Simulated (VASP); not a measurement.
# BiB (F-43m) in VASP: single point with PBE0

Aim: the single point of BiB with PBE0.

Program: VASP 6.6.1. These are calculated values, not measurements. Logs are shortened: lines on timing, memory, paths and dates and some standing lists are left out, and cuts for length are marked.

## (1) The cell of the first run

Symmetry: F-43m, No. 216, cubic system. Conventional cell: a = 5.490 Å, b = 5.490 Å, c = 5.490 Å, α = 90.00°, β = 90.00°, γ = 90.00°. B (site symmetry -43m) has 4 Bi at 2.38 Å within 3.1 Å. Bi (site symmetry -43m) has 4 B at 2.38 Å within 3.1 Å.

## (2) Single point, PBE0

Contents of POSCAR:

```
BiB
1.0
    0.0000000000      2.7448744764      2.7448744764
    2.7448744764      0.0000000000      2.7448744764
    2.7448744764      2.7448744764      0.0000000000
B Bi
1 1
Direct
    0.0000000000      0.0000000000      0.0000000000
    0.2500000000      0.2500000000      0.2500000000
```

Contents of INCAR.step1:

```
SYSTEM = BiB
PREC = Accurate
ENCUT = 520
EDIFF = 1E-5
ISMEAR = 0
SIGMA = 0.01
LREAL = .False.
LASPH = .True.
NELM = 60
ALGO = Normal
ISIF = 2
LWAVE = .True.
LCHARG = .False.
GGA = PE
NBANDS = 16
```

Contents of INCAR.step2:

```
SYSTEM = BiB
PREC = Accurate
ENCUT = 520
EDIFF = 1E-6
ISMEAR = 0
SIGMA = 0.01
LREAL = .False.
LASPH = .True.
NELM = 60
ALGO = Normal
ISIF = 2
LWAVE = .False.
LCHARG = .False.
GGA = PE
LHFCALC = .True.
AEXX = 0.25
PRECFOCK = Normal
ISTART = 1
NBANDS = 16
```

Contents of KPOINTS:

```
regular mesh
0
Gamma
  6 6 6
  0 0 0
```

Potentials or basis: VASP PAW PBE potentials, release 64 (B, Bi_d).

Command:

```console
$ cat potpaw_PBE.64/B/POTCAR potpaw_PBE.64/Bi_d/POTCAR > POTCAR
$ cp INCAR.step1 INCAR
$ mpirun -np 1 vasp_std > vasp.out
$ cp INCAR.step2 INCAR
$ mpirun -np 1 vasp_std > vasp.out
```

OUTCAR:

```text
SYSTEM = BiB
   PREC = Accurate
   ENCUT = 520
   EDIFF = 1E-6
   ISMEAR = 0
   LREAL = .False.
   LASPH = .True.
   NELM = 60
   ISIF = 2
   GGA = PE
   LHFCALC = .True.
   AEXX = 0.25
   PRECFOCK = Normal
   ISTART = 1

 ion  position               nearest neighbor table
   1  0.000  0.000  0.000-   2 2.38   2 2.38   2 2.38   2 2.38
   2  0.250  0.250  0.250-   1 2.38   1 2.38   1 2.38   1 2.38

  LATTYP: Found a face centered cubic cell.
 ALAT       =     5.4897489528

  Lattice vectors:

 A1 = (   0.0000000000,   2.7448744764,   2.7448744764)
 A2 = (   2.7448744764,   0.0000000000,   2.7448744764)
 A3 = (   2.7448744764,   2.7448744764,   0.0000000000)

Analysis of symmetry for initial positions (statically):
=====================================================================
 Subroutine PRICEL returns:
 Original cell was already a primitive cell.

 Routine SETGRP: Setting up the symmetry group for a
 face centered cubic supercell.

 Subroutine GETGRP returns: Found 24 space group operations
 (whereof 24 operations were pure point group operations)
 out of a pool of 48 trial point group operations.

The static configuration has the point symmetry T_d .

Analysis of symmetry for dynamics (positions and initial velocities):
=====================================================================
 Subroutine PRICEL returns:
 Original cell was already a primitive cell.

 Routine SETGRP: Setting up the symmetry group for a
 face centered cubic supercell.

 Subroutine GETGRP returns: Found 24 space group operations
 (whereof 24 operations were pure point group operations)
 out of a pool of 48 trial point group operations.

The dynamic configuration has the point symmetry T_d .

 Subroutine INISYM returns: Found 24 space group operations
 (whereof 24 operations are pure point group operations),
 and found     1 'primitive' translations

----------------------------------------------------------------------------------------

                                     Primitive cell

  volume of cell :      41.3616

  direct lattice vectors                    reciprocal lattice vectors
     0.000000000  2.744874476  2.744874476    -0.182157692  0.182157692  0.182157692
     2.744874476  0.000000000  2.744874476     0.182157692 -0.182157692  0.182157692
     2.744874476  2.744874476  0.000000000     0.182157692  0.182157692 -0.182157692

  length of vectors
     3.881838712  3.881838712  3.881838712     0.315506378  0.315506378  0.315506378

  position of ions in fractional coordinates (direct lattice)
     0.000000000  0.000000000  0.000000000
     0.250000000  0.250000000  0.250000000

  ion indices of the primitive-cell ions
   primitive index   ion index
                 1           1
                 2           2

----------------------------------------------------------------------------------------

 KPOINTS: regular mesh

Automatic generation of k-mesh.
 Grid dimensions read from file:
 generate k-points for:    6    6    6

 Generating k-lattice:

  Cartesian coordinates                     Fractional coordinates (reciprocal lattice)
    -0.030359615  0.030359615  0.030359615     0.166666667  0.000000000  0.000000000
     0.030359615 -0.030359615  0.030359615     0.000000000  0.166666667  0.000000000
     0.030359615  0.030359615 -0.030359615     0.000000000  0.000000000  0.166666667

  Length of vectors
     0.052584396  0.052584396  0.052584396

  Shift w.r.t. Gamma in fractional coordinates (k-lattice)
     0.000000000  0.000000000  0.000000000

 Subroutine IBZKPT returns following result:
 ===========================================

 Found     16 irreducible k-points:

 Following reciprocal coordinates:
            Coordinates               Weight
  0.000000  0.000000  0.000000      1.000000
  0.166667  0.000000  0.000000      8.000000
  0.333333  0.000000  0.000000      8.000000
  0.500000  0.000000  0.000000      4.000000
  0.166667  0.166667  0.000000      6.000000
  0.333333  0.166667  0.000000     24.000000
[... 8 lines left out ...]
 -0.333333  0.333333  0.166667     24.000000
 -0.333333  0.500000  0.166667     12.000000
   k-points           NKPTS =     16   k-points in BZ     NKDIM =    216   number of bands    NBANDS=     16
   number of dos      NEDOS =    301   number of ions     NIONS =      2
   total plane-waves  NPLWV =  27000
   dimension x,y,z NGX =    30 NGY =   30 NGZ =   30
   dimension x,y,z NGXF=    60 NGYF=   60 NGZF=   60
   ions per type =               1   1
   NGX,Y,Z   is equivalent  to a cutoff of  12.85, 12.85, 12.85 a.u.
   NGXF,Y,Z  is equivalent  to a cutoff of  25.70, 25.70, 25.70 a.u.
 SYSTEM =  BiB
   PREC   = accura    normal or accurate (medium, high low for compatibility)
   ISTART =      1    job   : 0-new  1-cont  2-samecut
   ICHARG =      0    charge: 1-file 2-atom 10-const
   ISPIN  =      1    spin polarized calculation?
   LNONCOLLINEAR =      F non collinear calculations
   LSORBIT =      F    spin-orbit coupling
   LASPH  =      T    aspherical Exc in radial PAW
   ENCUT  =  520.0 eV  38.22 Ry    6.18 a.u.   7.22  7.22  7.22*2*pi/ulx,y,z
   NELM   =     60;   NELMIN=  2; NELMDL=  0     # of ELM steps
   EDIFF  = 0.1E-05   stopping-criterion for ELM
   LREAL  =      F    real-space projection
   EDIFFG = 0.1E-04   stopping-criterion for IOM
   NSW    =      0    number of steps for IOM
   IBRION =     -1    ionic relax: 0-MD 1-quasi-New 2-CG
   NFREE  =      0    steps in history (QN), initial steepest desc. (CG)
   ISIF   =      2    stress and relaxation
   ISYM   =      3    0-nonsym 1-usesym 2-fastsym
   POTIM  = 0.5000    time-step for ionic-motion
   TEBEG  =    0.0;   TEEND  =   0.0 temperature during run
   PSTRESS=    0.0 pullay stress
   NELECT =      18.0000    total number of electrons
   NUPDOWN=      -1.0000    fix difference up-down
   EMIN   =  10.00;   EMAX   =-10.00  energy-range for DOS
   EFERMI =   0.00;   METHOD = LEGACY
   ISMEAR =     0;   SIGMA  =   0.01  broadening in eV -4-tet -1-fermi 0-gaus
   EFERMI_NEDOS =   21; number of points for ismear=-14 and -15
   IALGO  =     38    algorithm
   IMIX   =      1    mixing-type and parameters
     AMIX     =   0.40;   BMIX     =  1.00
     AMIX_MAG =   1.60;   BMIX_MAG =  1.00
  volume/ion in A,a.u.               =      20.68       139.56
  Fermi-wavevector in a.u.,A,eV,Ry     =   1.240604  2.344402 20.940704  1.539098
  Thomas-Fermi vector in A             =   2.375038
   LORBIT       =      0    0 simple, 1 ext, 2 COOP (PROOUT), +10 PAW based schemes
   GGA     = PE    functional components
   LHFCALC =     T    Hartree Fock is set to
   PRECFOCK=normal    Normal, Fast or Accurate (Low or Medium for compatibility)
   ENCUT4O =  -1.0   cutoff for four orbital integrals eV
   NKREDX  =     1    reduce k-point grid by
   NKREDY  =     1    reduce k-point grid by
   NKREDZ  =     1    reduce k-point grid by
   AEXX    =    0.2500 exact exchange contribution
   HFSCREEN=    0.0000 screening length (either q_TF or 0.3 A-1)
   HFSCREENC=   0.0000 screening length for correlation (either q_TF or 0.3 A-1)
   ENCUTFOCK=  -1.0 apply spherical cutoff to Coloumb kernel
   IVDW    =     0    specifies the selected vdW correction
   LEPSILON=     F    determine dielectric tensor
   LRPA    =     F    only Hartree local field effects (RPA)
 non-spin polarized calculation
 Gauss-broadening in eV      SIGMA  =   0.01
  energy-cutoff  :      520.00
  volume of cell :       41.36
 maximum number of plane-waves:      1139
 NGX is ok and might be reduce to    30

 number of electron      17.9999997 magnetization

 Free energy of the ion-electron system (eV)
  ---------------------------------------------------
  ext. energy  EPLUGINS =         0.00000000
  ---------------------------------------------------
  free energy    TOTEN  =       -11.32052537 eV

  energy without entropy =      -11.32052537  energy(sigma->0) =      -11.32052537

 E-fermi :   6.5846     XC(G=0):  -7.9309

 val. band max:        6.5421833589   @ k =   0.0000   0.0000   0.0000
 cond. band min:       8.0868328786   @ k =   0.0000   0.0000   0.0000
 fundamental gap:      1.5446495197
 Fermi energy:         6.5845511902

 k-point     1 :       0.0000    0.0000    0.0000
  band No.  band energies     occupation
      1     -18.6253      2.00000
      2     -18.6253      2.00000
      3     -18.6253      2.00000
      4     -18.5300      2.00000
      5     -18.5300      2.00000
      6      -9.0915      2.00000
[... 8 lines left out ...]
     15      18.7090      0.00000
     16      18.7090      0.00000

 k-point     2 :       0.1667    0.0000    0.0000
  band No.  band energies     occupation
      1     -18.6239      2.00000
      2     -18.6147      2.00000
      3     -18.6147      2.00000
      4     -18.5291      2.00000
      5     -18.5291      2.00000
      6      -8.6963      2.00000
[... 8 lines left out ...]
     15      17.4806      0.00000
     16      17.4806      0.00000

 k-point     3 :       0.3333    0.0000    0.0000
  band No.  band energies     occupation
      1     -18.6216      2.00000
      2     -18.6008      2.00000
      3     -18.6008      2.00000
      4     -18.5200      2.00000
      5     -18.5200      2.00000
      6      -7.6185      2.00000
[... 8 lines left out ...]
     15      17.9733      0.00000
     16      17.9733      0.00000

 k-point     4 :       0.5000    0.0000    0.0000
  band No.  band energies     occupation
      1     -18.6208      2.00000
      2     -18.5979      2.00000
      3     -18.5979      2.00000
      4     -18.5113      2.00000
      5     -18.5113      2.00000
      6      -6.7323      2.00000
[... 8 lines left out ...]
     15      19.5244      0.00000
     16      19.5244      0.00000
[... 172 lines left out ...]
 k-point    14 :       0.5000    0.3333    0.1667
  band No.  band energies     occupation
      1     -18.6334      2.00000
      2     -18.5832      2.00000
      3     -18.5615      2.00000
      4     -18.5415      2.00000
      5     -18.5111      2.00000
      6      -6.7130      2.00000
[... 8 lines left out ...]
     15      19.7651      0.00000
     16      20.3510      0.00000

 k-point    15 :      -0.3333    0.3333    0.1667
  band No.  band energies     occupation
      1     -18.6218      2.00000
      2     -18.5880      2.00000
      3     -18.5546      2.00000
      4     -18.5349      2.00000
      5     -18.5154      2.00000
      6      -5.9536      2.00000
[... 8 lines left out ...]
     15      19.4325      0.00000
     16      20.8386      0.00000

 k-point    16 :      -0.3333    0.5000    0.1667
  band No.  band energies     occupation
      1     -18.6405      2.00000
      2     -18.5646      2.00000
      3     -18.5592      2.00000
      4     -18.5326      2.00000
      5     -18.5097      2.00000
      6      -5.5781      2.00000
[... 8 lines left out ...]
     15      20.4837      0.00000
     16      21.4846      0.00000

------------------------ aborting loop because EDIFF is reached ----------------------------------------

  FORCE on cell =-STRESS in cart. coord.  units (eV):
  Direction    XX          YY          ZZ          XY          YZ          ZX
  --------------------------------------------------------------------------------------
  -------------------------------------------------------------------------------------
  Total       -0.5311425     -0.5311425     -0.5311425      0.0000000      0.0000000     -0.0000000
  in kB      -20.5742557    -20.5742557    -20.5742557      0.0000000      0.0000000     -0.0000000
  external PRESSURE =     -20.5742557 kB  Pullay stress =       0.0000000 kB

 VOLUME and BASIS-vectors are now :
 -----------------------------------------------------------------------------
  energy-cutoff  :      520.00
  volume of cell :       41.36
      direct lattice vectors                 reciprocal lattice vectors
     0.000000000  2.744874476  2.744874476    -0.182157692  0.182157692  0.182157692
     2.744874476  0.000000000  2.744874476     0.182157692 -0.182157692  0.182157692
     2.744874476  2.744874476  0.000000000     0.182157692  0.182157692 -0.182157692

 POSITION                                       TOTAL-FORCE (eV/Angst)
 -----------------------------------------------------------------------------------
      0.00000      0.00000      0.00000         0.000000      0.000000      0.000000
      1.37244      1.37244      1.37244        -0.000000     -0.000000     -0.000000
 -----------------------------------------------------------------------------------
    total drift:                                0.000007      0.000007      0.000004

  FREE ENERGIE OF THE ION-ELECTRON SYSTEM (eV)
  ---------------------------------------------------
  free  energy   TOTEN  =       -11.3205253669 eV

  energy  without entropy=      -11.3205253669  energy(sigma->0) =      -11.32052537
```

Wall time 89 min (1 thread of Intel Xeon 8259CL, shared host); peak memory 0.19 GiB.

Results:

```yaml
Free_energy: -11.3205 eV
Pressure: -2.1 GPa
Band_gap_on_the_k_mesh: 1.54 eV
```

Caveat: the structure was generated, so it needn't be the stable form of BiB; the PAW data sets were made with another functional, which shifts forces and pressure a little; spin-orbit coupling is left out, which moves the levels of the heavy elements.
